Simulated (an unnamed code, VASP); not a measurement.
## TaW2N4 in VASP and in the unnamed code

```
CELL_PARAMETERS angstrom
-2.12593 2.12593 4.17954
2.12593 -2.12593 4.17954
2.12593 2.12593 -4.17954
ATOMIC_POSITIONS crystal
Ta 0.00000 0.00000 0.00000
W 0.25000 0.75000 0.50000
W 0.75000 0.25000 0.50000
N 0.73945 0.73945 0.00000
N 0.26055 0.26055 0.00000
N 0.00000 0.50000 0.50000
N 0.50000 0.00000 0.50000
```

Change from the starting cell: species swapped into the Li2MnF4 type (I4/mmm, No. 139).

Alike in both runs: functional PBE; k mesh 10 × 10 × 10; occupations gaussian, width 0.1 eV; no spin polarisation.

The unnamed code relaxed the structure, and its values are those at the end. VASP's run is a single point on that final structure, the one shown.

|  | VASP | unnamed code |
| --- | --- | --- |
| version | VASP 6.6.1 | unnamed code |
| potentials or method | VASP PAW PBE potentials, release 64 (Ta_pv, W_sv, N) | scalar-relativistic, plane waves, PAW |
| plane-wave cutoff (eV) | 520 | 420 |
| valence electrons in the cell | 59 | 61 |

|  | VASP | unnamed code | unnamed code less VASP |
| --- | --- | --- | --- |
| gap on the k mesh at the Fermi level (eV) | none | none | - |
| pressure (GPa) | 1.1 | 0.0 | -1.09 |
| rms of the force components (eV/Å) | 0.010 | 0.000 | -0.0102 |

A gap of «none» marks a metal or a gap that the smearing closes. With one functional, cell and mesh, what is left measures potentials, basis and numerics. VASP's potentials hold 59 valence electrons a cell and the unnamed code's 61, so a difference there can come from the potentials and not from the codes.

Spin-orbit coupling is off throughout.

How long it took:

- unnamed code: 72 s of wall time on 1 thread of an Intel Xeon Platinum 8259CL (Skylake/Cascade Lake), started by `dft run input.yaml --threads 1 --pin off --max-ram 2560MiB --backend cpu --events-out ev --progress --plain --runs-dir out`.

Each run was timed once on a shared host, so it is rough. The unnamed code's time covers its whole relaxation, of 5 steps. The unnamed code was a development build. These times show the scale of the cost.
